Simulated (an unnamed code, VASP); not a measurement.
# One calculation of ScCdF3, two programs

```
CELL_PARAMETERS angstrom
3.32452 0.00000 0.00000
-1.66226 2.87912 0.00000
0.00000 0.00000 7.87539
ATOMIC_POSITIONS crystal
Sc 0.00000 0.00000 0.00000
Cd 0.00000 0.00000 0.50000
F 0.50000 0.00000 0.00000
F 0.00000 0.50000 0.00000
F 0.50000 0.50000 0.00000
```

Alike in both runs: task relaxation of cell and atoms; functional PBE; k mesh 6 × 6 × 2; occupations gaussian, width 0.1 eV; no spin polarisation.

```csv
,VASP,unnamed code
version,VASP 6.6.1,unnamed code
potentials or method,"VASP PAW PBE potentials, release 64 (Sc_sv, Cd, F), cutoff 600 eV","scalar-relativistic, plane waves, PAW"
valence electrons in the cell,44,52
```

The unnamed code gave:

| Property | Result |
| --- | --- |
| gap on the k mesh at the Fermi level, each at its own relaxed structure (eV) | none |
| relaxed volume (Å³/atom) | 22.05 |
| relaxed length of the cell vector where the two differ most in proportion (Å) | 4.418 |

Which values does VASP return?

gap on the k mesh at the Fermi level, each at its own relaxed structure (eV): none; relaxed volume (Å³/atom): 20.62; relaxed length of the cell vector where the two differ most in proportion (Å): 4.297.

A gap of «none» marks a metal or a gap that the smearing closes. One of these differences is far larger than is usual between the two programs; its cause wasn't traced. VASP's potentials hold 44 valence electrons a cell and the unnamed code's 52, so a difference there can come from the potentials and not from the codes.

The k mesh is coarse, so the values compare programs but aren't converged. Noted on VASP's run: the volume moved by over 15 %.

Time and hardware:

- unnamed code: 37 s of wall time on 1 thread of an Arm Neoverse V2, started by `dft run input.yaml --threads 1 --pin off --max-ram 2048MiB --backend cpu --events-out ev --progress --plain --runs-dir out`.

Each time is that of a single run on a host shared with other jobs, which can slow it. The unnamed code's time covers its whole relaxation, of 17 steps. The unnamed code was a development build.
